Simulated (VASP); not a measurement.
C:

```
C
1.0
     1.21016   -2.09606    0.00000
     1.21016    2.09606    0.00000
     0.00000    0.00000    6.46649
C
4
Cartesian
  0.0000 0.0000 1.6166
  0.0000 0.0000 4.8499
  1.2102 0.6987 1.6166
  1.2102 -0.6987 4.8499
```

| Property | Result |
| --- | --- |
| Program | VASP 6.6.1 |
| Task | relaxation of cell and atoms |
| Functional | PBE |
| Dispersion | D3(BJ) |
| Potentials or basis | VASP PAW PBE potentials, release 64 (C) |
| Cutoff | 600 eV |
| k mesh | 9 × 9 × 3 |
| Occupations | fermi-dirac, width 0.1 eV |
| Spin | no spin polarisation |

At the start: pressure 18.8 GPa; volume 8.20 Å³/atom.

Where does the relaxation end?

Over 12 steps the energy falls by 26.7 meV/atom and the volume is 8.77 Å³/atom (+7.0 %); space group P6_3/mmc (No. 194, to 0.1 Å) before and after.

The path:
| step | energy change (eV) | largest force (eV/Å) | pressure (GPa) | volume (Å³) |
| --- | --- | --- | --- | --- |
| 1 | 0.0000 | 0.0000 | 18.81 | 32.81 |
| 2 | 0.4895 | 0.0000 | -33.38 | 37.54 |
| 3 | -0.1029 | 0.0000 | -0.53 | 34.14 |
| 4 | -0.1032 | 0.0000 | 0.34 | 34.08 |
| 5 | -0.1032 | 0.0000 | 0.68 | 34.05 |
| 6 | -0.1039 | 0.0000 | 0.63 | 34.14 |
| 7 | -0.1054 | 0.0000 | 0.46 | 34.42 |
| 8 | -0.1068 | 0.0000 | 0.19 | 34.98 |
| 9 | -0.1068 | 0.0000 | 0.17 | 35.04 |
| 10 | -0.1068 | 0.0000 | 0.15 | 35.07 |
| 11 | -0.1062 | 0.0000 | -1.27 | 35.18 |
| 12 | -0.1068 | 0.0000 | -0.01 | 35.09 |

Final structure:
```cif
data_structure
_symmetry_space_group_name_H-M 'P 1'
_symmetry_Int_Tables_number 1
_cell_length_a 2.4659
_cell_length_b 2.4659
_cell_length_c 6.6630
_cell_angle_alpha 90.000
_cell_angle_beta 90.000
_cell_angle_gamma 120.000
_cell_volume 35.09
loop_
_atom_site_label
_atom_site_type_symbol
_atom_site_fract_x
_atom_site_fract_y
_atom_site_fract_z
_atom_site_occupancy
C1 C 0.00000 0.00000 0.25000 1
C2 C 0.00000 0.00000 0.75000 1
C3 C 0.33333 0.66667 0.25000 1
C4 C 0.66667 0.33333 0.75000 1
```

Time and hardware: the PBE+D3(BJ) cell relaxation behind this (4 atoms in its input) took 76 s (wall time) on one MPI rank of Intel Xeon 8481C. Launch command: `mpirun -np 1 vasp_std > vasp.out`. The host was shared, so the time is rough.
